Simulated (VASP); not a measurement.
A run of VASP 6.6.1 is set up as follows.

Contents of INCAR:

```
  ALGO = Normal
  EDIFF = 1E-6
  ENCUT = 520
  GGA = CA
  ISIF = 2
  ISMEAR = 0
  ISPIN = 2
  LASPH = True
  LCHARG = False
  LMAXMIX = 4
  LORBIT = 11
  LREAL = False
  LWAVE = False
  MAGMOM = 0.5 0
  NBANDS = 20
  NELM = 150
  NUPDOWN = 0.5
  PREC = Accurate
  SIGMA = 0.15
```

File KPOINTS:

```
k-points
0
Gamma
  16 16 16
```

File POSCAR:

```
ZrS
1.0
    0.0000000000      2.4876726478      2.4876726478
    2.4876726478      0.0000000000      2.4876726478
    2.4876726478      2.4876726478      0.0000000000
Zr S
1 1
Direct
    0.0000000000      0.0000000000      0.0000000000
    0.5000000000      0.5000000000      0.5000000000
```

Potentials or basis: VASP PAW LDA potentials, release 64 (Zr_sv, S).

The run is started by

```console
$ cat potpaw_LDA.64/Zr_sv/POTCAR potpaw_LDA.64/S/POTCAR > POTCAR
$ mpirun -np 1 vasp_std > vasp.out
```

(1) Estimate the pressure.

Answers

(1) 19.2 GPa.

Caveat: the cell stands under pressure; the total moment is fixed, so each spin has its own Fermi level and the state may be an excited one.

Run time: the LDA single point behind this (2 atoms in its input) took 3.5 min of wall time on one MPI rank of Intel Xeon 6975P-C (Granite Rapids). The host was shared with other jobs.
